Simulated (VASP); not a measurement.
# SiF (R-3m) in VASP: settings compared

The runs below take SiF through single point, with PBEsol-based global hybrid with 25 % exact exchange, PBE0, PBEsol-based screened hybrid with 25 % exact exchange, HSE06, PBE.

Everything below comes from runs of VASP 6.6.1. Logs are shortened: lines on timing, memory, paths and dates and some standing lists are left out, and cuts for length are marked.

**1. The cell of the first run**

Symmetry: R-3m, No. 166, trigonal system. Conventional cell: a = 2.612 Å, b = 2.612 Å, c = 11.506 Å, α = 90.00°, β = 90.00°, γ = 120.00°. Si (site symmetry -3m) has 6 F at 2.44 Å and 6 Si at 2.61 Å within 3.2 Å. Within 3.2 Å of F (site symmetry -3m) lie 6 Si at 2.44 Å and 6 F at 2.61 Å.

**2. Single point, PBEsol-based global hybrid with 25 % exact exchange**

Contents of POSCAR:

```
SiF
1.0
    1.3059000807      0.7539617631      3.8354427403
   -1.3059000807      0.7539617631      3.8354427403
    0.0000000000     -1.5079235263      3.8354427403
Si F
1 1
Direct
    0.5000000000      0.5000000000      0.5000000000
    0.0000000000      0.0000000000      0.0000000000
```

Contents of INCAR.step1:

```
SYSTEM = SiF
ALGO = Normal
EDIFF = 1E-5
ENCUT = 520
GGA = PE
ISIF = 2
ISMEAR = -1
LASPH = .TRUE.
LCHARG = .FALSE.
LREAL = .FALSE.
LWAVE = .TRUE.
NBANDS = 12
NELM = 80
PREC = Accurate
SIGMA = 0.05
```

Contents of INCAR.step2:

```
SYSTEM = SiF
AEXX = 0.25
ALGO = Normal
EDIFF = 1E-7
ENCUT = 520
GGA = PS
ISIF = 2
ISMEAR = -1
ISTART = 1
LASPH = .TRUE.
LCHARG = .FALSE.
LHFCALC = .TRUE.
LREAL = .FALSE.
LWAVE = .FALSE.
NBANDS = 12
NELM = 80
PREC = Accurate
PRECFOCK = Normal
SIGMA = 0.05
```

Contents of KPOINTS:

```
k-points
0
G
  6 6 6
  0 0 0
```

Potentials or basis: VASP PAW PBE potentials, release 64 (Si, F).

Started as:

```
cat potpaw_PBE.64/Si/POTCAR potpaw_PBE.64/F/POTCAR > POTCAR
cp INCAR.step1 INCAR
mpirun -np 1 vasp_std > vasp.out
cp INCAR.step2 INCAR
mpirun -np 1 vasp_std > vasp.out
```

OUTCAR:

```text
SYSTEM = SiF
   AEXX = 0.25
   EDIFF = 1E-7
   ENCUT = 520
   GGA = PS
   ISIF = 2
   ISMEAR = -1
   ISTART = 1
   LASPH = .TRUE.
   LHFCALC = .TRUE.
   LREAL = .FALSE.
   NELM = 80
   PREC = Accurate
   PRECFOCK = Normal

 ion  position               nearest neighbor table
   1  0.500  0.500  0.500-   2 2.44   2 2.44   2 2.44   2 2.44   2 2.44   2 2.44
   2  0.000  0.000  0.000-   1 2.44   1 2.44   1 2.44   1 2.44   1 2.44   1 2.44

  LATTYP: Found a trigonal (rhomboedric) cell.
 ALAT       =     4.1212200105
 COS(alpha) =     0.7991840087

  Lattice vectors:

 A1 = (   1.3059000807,   0.7539617631,   3.8354427403)
 A2 = (  -1.3059000807,   0.7539617631,   3.8354427403)
 A3 = (   0.0000000000,  -1.5079235263,   3.8354427403)

Analysis of symmetry for initial positions (statically):
=====================================================================
 Subroutine PRICEL returns:
 Original cell was already a primitive cell.

 Routine SETGRP: Setting up the symmetry group for a
 trigonal (rhombohedral) supercell.

 Subroutine GETGRP returns: Found 12 space group operations
 (whereof 12 operations were pure point group operations)
 out of a pool of 12 trial point group operations.

The static configuration has the point symmetry D_3d.

Analysis of symmetry for dynamics (positions and initial velocities):
=====================================================================
 Subroutine PRICEL returns:
 Original cell was already a primitive cell.

 Routine SETGRP: Setting up the symmetry group for a
 trigonal (rhombohedral) supercell.

 Subroutine GETGRP returns: Found 12 space group operations
 (whereof 12 operations were pure point group operations)
 out of a pool of 12 trial point group operations.

The dynamic configuration has the point symmetry D_3d.

 Subroutine INISYM returns: Found 12 space group operations
 (whereof 12 operations are pure point group operations),
 and found     1 'primitive' translations

----------------------------------------------------------------------------------------

                                     Primitive cell

  volume of cell :      22.6582

  direct lattice vectors                    reciprocal lattice vectors
     1.305900081  0.753961763  3.835442740     0.382877685  0.221054535  0.086908698
    -1.305900081  0.753961763  3.835442740    -0.382877685  0.221054535  0.086908698
     0.000000000 -1.507923526  3.835442740     0.000000000 -0.442109069  0.086908698

  length of vectors
     4.121220011  4.121220011  4.121220011     0.450570251  0.450570251  0.450570251

  position of ions in fractional coordinates (direct lattice)
     0.500000000  0.500000000  0.500000000
     0.000000000  0.000000000  0.000000000

  ion indices of the primitive-cell ions
   primitive index   ion index
                 1           1
                 2           2

----------------------------------------------------------------------------------------

 KPOINTS: k-points

Automatic generation of k-mesh.
 Grid dimensions read from file:
 generate k-points for:    6    6    6

 Generating k-lattice:

  Cartesian coordinates                     Fractional coordinates (reciprocal lattice)
     0.063812948  0.036842422  0.014484783     0.166666667 -0.000000000 -0.000000000
    -0.063812948  0.036842422  0.014484783    -0.000000000  0.166666667 -0.000000000
     0.000000000 -0.073684845  0.014484783    -0.000000000 -0.000000000  0.166666667

  Length of vectors
     0.075095042  0.075095042  0.075095042

  Shift w.r.t. Gamma in fractional coordinates (k-lattice)
     0.000000000  0.000000000  0.000000000

 Subroutine IBZKPT returns following result:
 ===========================================

 Found     32 irreducible k-points:

 Following reciprocal coordinates:
            Coordinates               Weight
  0.000000  0.000000  0.000000      1.000000
  0.166667 -0.000000 -0.000000      6.000000
  0.333333 -0.000000 -0.000000      6.000000
  0.500000 -0.000000 -0.000000      3.000000
  0.166667  0.166667 -0.000000      6.000000
  0.333333  0.166667 -0.000000     12.000000
[... 16 lines left out ...]
  0.500000  0.500000  0.166667      6.000000
 -0.333333  0.500000  0.166667     12.000000
 [... further k-points ...]
   k-points           NKPTS =     32   k-points in BZ     NKDIM =    216   number of bands    NBANDS=     12
   number of dos      NEDOS =    301   number of ions     NIONS =      2
   total plane-waves  NPLWV =  32768
   dimension x,y,z NGX =    32 NGY =   32 NGZ =   32
   dimension x,y,z NGXF=    64 NGYF=   64 NGZF=   64
   ions per type =               1   1
   NGX,Y,Z   is equivalent  to a cutoff of  12.91, 12.91, 12.91 a.u.
   NGXF,Y,Z  is equivalent  to a cutoff of  25.82, 25.82, 25.82 a.u.
 SYSTEM =  SiF
   PREC   = accura    normal or accurate (medium, high low for compatibility)
   ISTART =      1    job   : 0-new  1-cont  2-samecut
   ICHARG =      0    charge: 1-file 2-atom 10-const
   ISPIN  =      1    spin polarized calculation?
   LNONCOLLINEAR =      F non collinear calculations
   LSORBIT =      F    spin-orbit coupling
   LASPH  =      T    aspherical Exc in radial PAW
   ENCUT  =  520.0 eV  38.22 Ry    6.18 a.u.   7.66  7.66  7.66*2*pi/ulx,y,z
   NELM   =     80;   NELMIN=  2; NELMDL=  0     # of ELM steps
   EDIFF  = 0.1E-06   stopping-criterion for ELM
   LREAL  =      F    real-space projection
   EDIFFG = 0.1E-05   stopping-criterion for IOM
   NSW    =      0    number of steps for IOM
   IBRION =     -1    ionic relax: 0-MD 1-quasi-New 2-CG
   NFREE  =      0    steps in history (QN), initial steepest desc. (CG)
   ISIF   =      2    stress and relaxation
   ISYM   =      3    0-nonsym 1-usesym 2-fastsym
   POTIM  = 0.5000    time-step for ionic-motion
   TEBEG  =    0.0;   TEEND  =   0.0 temperature during run
   PSTRESS=    0.0 pullay stress
   NELECT =      11.0000    total number of electrons
   NUPDOWN=      -1.0000    fix difference up-down
   EMIN   =  10.00;   EMAX   =-10.00  energy-range for DOS
   EFERMI =   0.00;   METHOD = LEGACY
   ISMEAR =    -1;   SIGMA  =   0.05  broadening in eV -4-tet -1-fermi 0-gaus
   EFERMI_NEDOS =   21; number of points for ismear=-14 and -15
   IALGO  =     38    algorithm
   IMIX   =      1    mixing-type and parameters
     AMIX     =   0.40;   BMIX     =  1.00
     AMIX_MAG =   1.60;   BMIX_MAG =  1.00
  volume/ion in A,a.u.               =      11.33        76.45
  Fermi-wavevector in a.u.,A,eV,Ry     =   1.286660  2.431434 22.524354  1.655493
  Thomas-Fermi vector in A             =   2.418721
   LORBIT       =      0    0 simple, 1 ext, 2 COOP (PROOUT), +10 PAW based schemes
   GGA     = PS    functional components
   LHFCALC =     T    Hartree Fock is set to
   PRECFOCK=normal    Normal, Fast or Accurate (Low or Medium for compatibility)
   ENCUT4O =  -1.0   cutoff for four orbital integrals eV
   NKREDX  =     1    reduce k-point grid by
   NKREDY  =     1    reduce k-point grid by
   NKREDZ  =     1    reduce k-point grid by
   AEXX    =    0.2500 exact exchange contribution
   HFSCREEN=    0.0000 screening length (either q_TF or 0.3 A-1)
   HFSCREENC=   0.0000 screening length for correlation (either q_TF or 0.3 A-1)
   ENCUTFOCK=  -1.0 apply spherical cutoff to Coloumb kernel
   IVDW    =     0    specifies the selected vdW correction
   LEPSILON=     F    determine dielectric tensor
   LRPA    =     F    only Hartree local field effects (RPA)
 non-spin polarized calculation
  energy-cutoff  :      520.00
  volume of cell :       22.66
 maximum number of plane-waves:       624
 NGX is ok and might be reduce to    32

 number of electron      10.9999998 magnetization

 Free energy of the ion-electron system (eV)
  ---------------------------------------------------
  ext. energy  EPLUGINS =         0.00000000
  ---------------------------------------------------
  free energy    TOTEN  =       -12.21122033 eV

  energy without entropy =      -12.21081367  energy(sigma->0) =      -12.21101700

 E-fermi :   6.3577     XC(G=0):  -8.8701

 val. band max:        6.1053398393   @ k =   0.5000   0.1667   0.0000
 cond. band min:       6.5748781172   @ k =  -0.1667   0.5000   0.1667
 fundamental gap:      0.4695382779
 Fermi energy:         6.3576757019

 k-point     1 :       0.0000    0.0000    0.0000
  band No.  band energies     occupation
      1     -20.5179      2.00000
      2      -5.7696      2.00000
      3      -2.3975      2.00000
      4       1.9842      2.00000
      5       1.9842      2.00000
      6      11.9188      0.00000
      7      16.2883      0.00000
      8      20.9397      0.00000
      9      20.9397      0.00000
     10      22.0547      0.00000
     11      22.0547      0.00000
     12      27.6919      0.00000

 k-point     2 :       0.1667   -0.0000   -0.0000
  band No.  band energies     occupation
      1     -20.2830      2.00000
      2      -5.2235      2.00000
      3      -1.8256      2.00000
      4       1.1749      2.00000
      5       1.8000      2.00000
      6      11.5910      0.00000
      7      15.0603      0.00000
      8      17.7509      0.00000
      9      17.9720      0.00000
     10      21.8902      0.00000
     11      23.9489      0.00000
     12      26.1786      0.00000

 k-point     3 :       0.3333   -0.0000   -0.0000
  band No.  band energies     occupation
      1     -19.7811      2.00000
      2      -3.8073      2.00000
      3      -0.9863      2.00000
      4       0.4934      2.00000
      5       1.4491      2.00000
      6       8.4760      0.00000
      7      11.7232      0.00000
      8      15.8323      0.00000
      9      17.9461      0.00000
     10      19.9810      0.00000
     11      22.4787      0.00000
     12      26.6982      0.00000
[... 286 lines left out ...]
 k-point    23 :       0.5000    0.5000    0.1667
  band No.  band energies     occupation
      1     -19.7397      2.00000
      2      -4.6470      2.00000
      3      -1.2916      2.00000
      4       1.3937      2.00000
      5       2.3307      2.00000
      6       8.3378      0.00000
      7      11.4284      0.00000
      8      16.3687      0.00000
      9      17.2765      0.00000
     10      19.2207      0.00000
     11      25.8289      0.00000
     12      25.8310      0.00000

 k-point    24 :      -0.3333    0.5000    0.1667
  band No.  band energies     occupation
      1     -19.4960      2.00000
      2      -2.7632      2.00000
      3      -1.6843      2.00000
      4       0.3948      2.00000
      5       2.6984      2.00000
      6       5.7869      1.99998
      7      10.7613      0.00000
      8      13.0872      0.00000
      9      17.3058      0.00000
     10      21.7822      0.00000
     11      22.1143      0.00000
     12      27.0655      0.00000

 [... further k-points ...]

------------------------ aborting loop because EDIFF is reached ----------------------------------------

  FORCE on cell =-STRESS in cart. coord.  units (eV):
  Direction    XX          YY          ZZ          XY          YZ          ZX
  --------------------------------------------------------------------------------------
  -------------------------------------------------------------------------------------
  Total       -0.0217099     -0.0217099     -0.0255995      0.0000000      0.0000000     -0.0000000
  in kB       -1.5351184     -1.5351184     -1.8101585      0.0000000      0.0000000     -0.0000000
  external PRESSURE =      -1.6267984 kB  Pullay stress =       0.0000000 kB

 VOLUME and BASIS-vectors are now :
 -----------------------------------------------------------------------------
  energy-cutoff  :      520.00
  volume of cell :       22.66
      direct lattice vectors                 reciprocal lattice vectors
     1.305900081  0.753961763  3.835442740     0.382877685  0.221054535  0.086908698
    -1.305900081  0.753961763  3.835442740    -0.382877685  0.221054535  0.086908698
     0.000000000 -1.507923526  3.835442740     0.000000000 -0.442109069  0.086908698

 POSITION                                       TOTAL-FORCE (eV/Angst)
 -----------------------------------------------------------------------------------
      0.00000     -0.00000      5.75316         0.000000      0.000000      0.000000
      0.00000      0.00000      0.00000         0.000000     -0.000000     -0.000000
 -----------------------------------------------------------------------------------
    total drift:                               -0.000000     -0.000000     -0.000000

  FREE ENERGIE OF THE ION-ELECTRON SYSTEM (eV)
  ---------------------------------------------------
  free  energy   TOTEN  =       -12.2112203276 eV

  energy  without entropy=      -12.2108136692  energy(sigma->0) =      -12.21101700
```

Run time: 47 min. Hardware: 1 thread of Intel Xeon Platinum 8375C at 2.90GHz (Ice Lake), shared host; peak memory 0.18 GiB.

What came out:

```
Free energy            : -12.2112 eV
Pressure               : -0.2 GPa
Band gap on the k mesh : zero (an odd number of electrons rules out a gap without spin polarisation)
```

Caveat: the k points lie up to 0.47 Å⁻¹ apart, too coarse for converged energies and pressures of a metal; the PAW data sets were made with another functional, which shifts forces and pressure a little; an odd number of electrons without spin polarisation forces a metal; a magnetic or distorted state may lie lower.

(Part 1 of 2 ends here.)

The gap in the log of VASP goes by the Fermi energy; the results here count the filled bands.